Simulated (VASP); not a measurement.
# Li3TiO3 (Pm-3m) in VASP: further runs

The runs below take Li3TiO3 through single point, with PBE.

Program: VASP 6.6.1. These are calculated values, not measurements. Logs are shortened: lines on timing, memory, paths and dates and some standing lists are left out, and cuts for length are marked.

## 1. The cell of the first run

The structure is cubic, space group Pm-3m (No. 221). The conventional cell has a = 4.048 Å, b = 4.048 Å, c = 4.048 Å, α = 90.00°, β = 90.00°, γ = 90.00°. Within 2.7 Å of Li (site symmetry 4/mmm) lie 4 O at 2.02 Å. Within 2.7 Å of Ti (site symmetry m-3m) lie 6 O at 2.02 Å. Within 2.7 Å of O (site symmetry 4/mmm) lie 4 Li at 2.02 Å and 2 Ti at 2.02 Å.

## 2. Single point, PBE, collinear spin

Input file INCAR:

```
PREC     = Accurate       # precision mode
ENCUT    = 750            # plane-wave cutoff, eV
EDIFF    = 1E-6           # SCF threshold, eV
ISMEAR   = 0              # smearing method
SIGMA    = 0.15           # smearing width, eV
LREAL    = False          # projectors in reciprocal space
LASPH    = True           # aspherical terms in the spheres
NELM     = 200            # most SCF steps
ALGO     = Normal         # electronic algorithm
ISIF     = 2              # what is computed and relaxed
LWAVE    = False          # write WAVECAR
LCHARG   = True           # write CHGCAR
ISPIN    = 2              # spin polarisation
MAGMOM   = 0 0 0 1 0 0 0  # initial moments
LORBIT   = 11             # projections on sites
LMAXMIX  = 4              # l up to which the mixer works
GGA      = PE             # functional
LELF     = True           # ELF
LVHAR    = True         
NBANDS   = 32             # bands
GGA_COMPAT= False
```

Input file KPOINTS:

```
regular mesh
0
Gamma
  3 3 3
```

Input file POSCAR:

```
Li3TiO3
1.0
    4.0478927430      0.0000000000      0.0000000000
    0.0000000000      4.0478927430      0.0000000000
    0.0000000000      0.0000000000      4.0478927430
Li Ti O
3 1 3
Direct
    0.5000000000      0.0000000000      0.5000000000
    0.5000000000      0.5000000000      0.0000000000
    0.0000000000      0.5000000000      0.5000000000
    0.0000000000      0.0000000000      0.0000000000
    0.5000000000      0.0000000000      0.0000000000
    0.0000000000      0.5000000000      0.0000000000
    0.0000000000      0.0000000000      0.5000000000
```

Potentials or basis: VASP PAW PBE potentials, release 64 (Li_sv, Ti_sv, O).

Run with:

```
$ cat potpaw_PBE.64/Li_sv/POTCAR potpaw_PBE.64/Ti_sv/POTCAR potpaw_PBE.64/O/POTCAR > POTCAR
$ mpirun -np 1 vasp_std > vasp.out
```

OUTCAR:

```text
PREC = Accurate
   ENCUT = 750
   EDIFF = 1E-6
   ISMEAR = 0
   LREAL = False
   LASPH = True
   NELM = 200
   ISIF = 2
   ISPIN = 2
   LORBIT = 11
   GGA = PE

 ion  position               nearest neighbor table
   1  0.500  0.000  0.500-   5 2.02   7 2.02   5 2.02   7 2.02
   2  0.500  0.500  0.000-   5 2.02   6 2.02   5 2.02   6 2.02
   3  0.000  0.500  0.500-   6 2.02   7 2.02   6 2.02   7 2.02
   4  0.000  0.000  0.000-   5 2.02   6 2.02   7 2.02   7 2.02   6 2.02   5 2.02
   5  0.500  0.000  0.000-   1 2.02   2 2.02   4 2.02   1 2.02   2 2.02   4 2.02
   6  0.000  0.500  0.000-   2 2.02   3 2.02   4 2.02   3 2.02   4 2.02   2 2.02
   7  0.000  0.000  0.500-   1 2.02   3 2.02   4 2.02   4 2.02   3 2.02   1 2.02

  LATTYP: Found a simple cubic cell.
 ALAT       =     4.0478927430

  Lattice vectors:

 A1 = (   4.0478927430,   0.0000000000,   0.0000000000)
 A2 = (   0.0000000000,   4.0478927430,   0.0000000000)
 A3 = (   0.0000000000,   0.0000000000,   4.0478927430)

Analysis of symmetry for initial positions (statically):
=====================================================================
 Subroutine PRICEL returns:
 Original cell was already a primitive cell.

 Routine SETGRP: Setting up the symmetry group for a
 simple cubic supercell.

 Subroutine GETGRP returns: Found 48 space group operations
 (whereof 48 operations were pure point group operations)
 out of a pool of 48 trial point group operations.

The static configuration has the point symmetry O_h .

Analysis of symmetry for dynamics (positions and initial velocities):
=====================================================================
 Subroutine PRICEL returns:
 Original cell was already a primitive cell.

 Routine SETGRP: Setting up the symmetry group for a
 simple cubic supercell.

 Subroutine GETGRP returns: Found 48 space group operations
 (whereof 48 operations were pure point group operations)
 out of a pool of 48 trial point group operations.

The dynamic configuration has the point symmetry O_h .

Analysis of structural, dynamic, and magnetic symmetry:
=====================================================================
 Subroutine PRICEL returns:
 Original cell was already a primitive cell.

 Routine SETGRP: Setting up the symmetry group for a
 simple cubic supercell.

 Subroutine GETGRP returns: Found 48 space group operations
 (whereof 48 operations were pure point group operations)
[... 127 lines left out ...]
   NGX = 19   NGY = 19   NGZ = 19

 number of electron      38.9999974 magnetization       0.2829020

 number of electron      38.9999975 magnetization      -0.3337004

 Free energy of the ion-electron system (eV)
  ---------------------------------------------------
  ext. energy  EPLUGINS =         0.00000000
  ---------------------------------------------------
  free energy    TOTEN  =       -44.33127200 eV

  energy without entropy =      -44.33125980  energy(sigma->0) =      -44.33126590

 E-fermi :   6.4934     XC(G=0): -10.3411

 val. band max:        6.1365198252   @ k =   0.0000   0.0000   0.0000
 cond. band min:       6.9246057556   @ k =   0.3333   0.3333   0.3333
 fundamental gap:      0.7880859304
 Fermi energy:         6.4933664320

 spin component 1

 k-point     1 :       0.0000    0.0000    0.0000
  band No.  band energies     occupation
      1     -52.2207      1.00000
      2     -40.2409      1.00000
      3     -40.1953      1.00000
      4     -40.1953      1.00000
      5     -28.4920      1.00000
      6     -28.4920      1.00000
[... 125 lines left out ...]
     30      15.2900      0.00000
     31      16.3102      0.00000
 Fermi energy:         6.4933664320

 spin component 2

 k-point     1 :       0.0000    0.0000    0.0000
  band No.  band energies     occupation
      1     -52.2265      1.00000
      2     -40.2701      1.00000
      3     -40.2237      1.00000
      4     -40.2237      1.00000
      5     -28.4977      1.00000
      6     -28.4977      1.00000
[... 125 lines left out ...]
     30      14.9385      0.00000
     31      15.8877      0.00000
 [bands above 31 left out]

------------------------ aborting loop because EDIFF is reached ----------------------------------------

  FORCE on cell =-STRESS in cart. coord.  units (eV):
  Direction    XX          YY          ZZ          XY          YZ          ZX
  --------------------------------------------------------------------------------------
  -------------------------------------------------------------------------------------
  Total        0.0247710      0.0247710      0.0247710      0.0000000      0.0000000     -0.0000000
  in kB        0.5983654      0.5983654      0.5983654      0.0000000      0.0000000     -0.0000000
  external PRESSURE =       0.5983654 kB  Pullay stress =       0.0000000 kB

 VOLUME and BASIS-vectors are now :
 -----------------------------------------------------------------------------
  energy-cutoff  :      750.00
  volume of cell :       66.33
      direct lattice vectors                 reciprocal lattice vectors
     4.047892743  0.000000000  0.000000000     0.247042119  0.000000000  0.000000000
     0.000000000  4.047892743  0.000000000     0.000000000  0.247042119  0.000000000
     0.000000000  0.000000000  4.047892743     0.000000000  0.000000000  0.247042119

 POSITION                                       TOTAL-FORCE (eV/Angst)
 -----------------------------------------------------------------------------------
      2.02395      0.00000      2.02395         0.000000      0.000000      0.000000
      2.02395      2.02395      0.00000         0.000000      0.000000      0.000000
      0.00000      2.02395      2.02395         0.000000      0.000000      0.000000
      0.00000      0.00000      0.00000         0.000000      0.000000      0.000000
      2.02395      0.00000      0.00000         0.000000      0.000000      0.000000
      0.00000      2.02395      0.00000         0.000000      0.000000      0.000000
      0.00000      0.00000      2.02395         0.000000      0.000000      0.000000
 -----------------------------------------------------------------------------------
    total drift:                                0.000000     -0.000000     -0.000000

  FREE ENERGIE OF THE ION-ELECTRON SYSTEM (eV)
  ---------------------------------------------------
  free  energy   TOTEN  =       -44.3312719966 eV

  energy  without entropy=      -44.3312598024  energy(sigma->0) =      -44.33126590

 total charge

# of ion       s       p       d       tot
------------------------------------------
    1        2.025   0.069   0.000   2.094
    2        2.025   0.069   0.000   2.094
    3        2.025   0.069   0.000   2.094
    4        2.190   6.240   1.819  10.249
    5        1.550   3.502   0.000   5.052
    6        1.550   3.502   0.000   5.052
    7        1.550   3.502   0.000   5.052
--------------------------------------------------
tot         12.914  16.952   1.819  31.686

 magnetization (x)

# of ion       s       p       d       tot
------------------------------------------
    1       -0.002  -0.010   0.000  -0.012
    2       -0.002  -0.010   0.000  -0.012
    3       -0.002  -0.010   0.000  -0.012
    4       -0.000   0.000  -0.005  -0.005
    5       -0.001   0.004   0.000   0.003
    6       -0.001   0.004   0.000   0.003
    7       -0.001   0.004   0.000   0.003
--------------------------------------------------
tot         -0.009  -0.017  -0.005  -0.032
```

stdout:

```text
POSCAR found type information on POSCAR LiTiO
 POSCAR found :  3 types and       7 ions
 scaLAPACK will be used
 LDA part: xc-table for (Slater+PW92), standard interpolation
 POSCAR, INCAR and KPOINTS ok, starting setup
 FFT: planning ... GRIDC
 FFT: planning ... GRID_SOFT
 FFT: planning ... GRID
 WAVECAR not read
 entering main loop
```

It took 46 s on 1 thread of Intel Xeon 8481C, shared host; peak memory 0.25 GiB.

What came out:

* Free energy: -44.3313 eV
* Pressure: 0.1 GPa
* Net moment: -0.33 μB per cell
* Valence electrons inside the program's atomic spheres: Li 2.09; Ti 10.25; O 5.05

Caveat: the k points lie up to 0.52 Å⁻¹ apart; a moment this small can come from the mesh or the smearing.

## 3. Single point, PBE, collinear spin

This run uses another cell than the first one, of 10.49 Å³/atom.

Input file INCAR:

```
SYSTEM = Li3TiO3
PREC = Accurate ; ENCUT = 750
EDIFF = 1E-6 ; ISMEAR = 0
SIGMA = 0.15 ; LREAL = .False.
LASPH = .True. ; NELM = 200
ALGO = Normal ; ISIF = 2
LWAVE = .False. ; LCHARG = .True.
ISPIN = 2 ; MAGMOM = 0 0 0 1 0 0 0
LORBIT = 11 ; LMAXMIX = 4
GGA = PE ; LELF = .True.
LVHAR = .True. ; NBANDS = 32
GGA_COMPAT = .False.
```

Input file KPOINTS:

```
Automatic mesh
0
Gamma
  3 3 3
  0 0 0
```

Input file POSCAR:

```
Li3TiO3
1.0
    4.1873291249      0.0000000000      0.0000000000
    0.0000000000      4.1873291249      0.0000000000
    0.0000000000      0.0000000000      4.1873291249
Li Ti O
3 1 3
Direct
    0.5000000000      0.0000000000      0.0000000000
    0.0000000000      0.5000000000      0.0000000000
    0.0000000000      0.0000000000      0.5000000000
    0.0000000000      0.0000000000      0.0000000000
    0.0000000000      0.5000000000      0.5000000000
    0.5000000000      0.0000000000      0.5000000000
    0.5000000000      0.5000000000      0.0000000000
```

Potentials or basis: VASP PAW PBE potentials, release 64 (Li_sv, Ti_sv, O).

Run with:

```
$ cat potpaw_PBE.64/Li_sv/POTCAR potpaw_PBE.64/Ti_sv/POTCAR potpaw_PBE.64/O/POTCAR > POTCAR
$ mpirun -np 1 vasp_std > vasp.out
```

Wall time 8.4 min (1 thread of Intel Xeon 8481C, shared host); peak memory 0.3 GiB.

The run converged. Its results:

```yaml
Free_energy: -27.3739 eV
Pressure: -0.3 GPa
Band_gap_on_the_k_mesh: zero (filled and empty bands touch)
Net_moment: 1.01 μB per cell
Site_moments: Li +0.05; Ti +2.08; O -0.47 μB
Valence_electrons_inside_the_program's_atomic_spheres: Li 2.15; Ti 10.41; O 4.81
```

Levels at points of the mesh, in eV from the Fermi level:
Spin up:
```tsv
k point	band 18	band 19	band 20	band 21	band 22	band 23
(0.00, 0.00, 0.00)	-0.44	-0.04	-0.04	-0.04	0.10	0.10
```
Spin down:
| k point | band 15 | band 16 | band 17 | band 18 | band 19 | band 20 | band 21 | band 22 | band 23 | band 24 |
| --- | --- | --- | --- | --- | --- | --- | --- | --- | --- | --- |
| (0.00, 0.00, 0.00) | -2.47 | -2.47 | -1.18 | -1.18 | -1.18 | 1.43 | 1.43 | 1.43 | 2.03 | 2.03 |

Caveat: the k points lie up to 0.50 Å⁻¹ apart.

The gap in the log of VASP goes by the Fermi energy; the results here count the filled bands.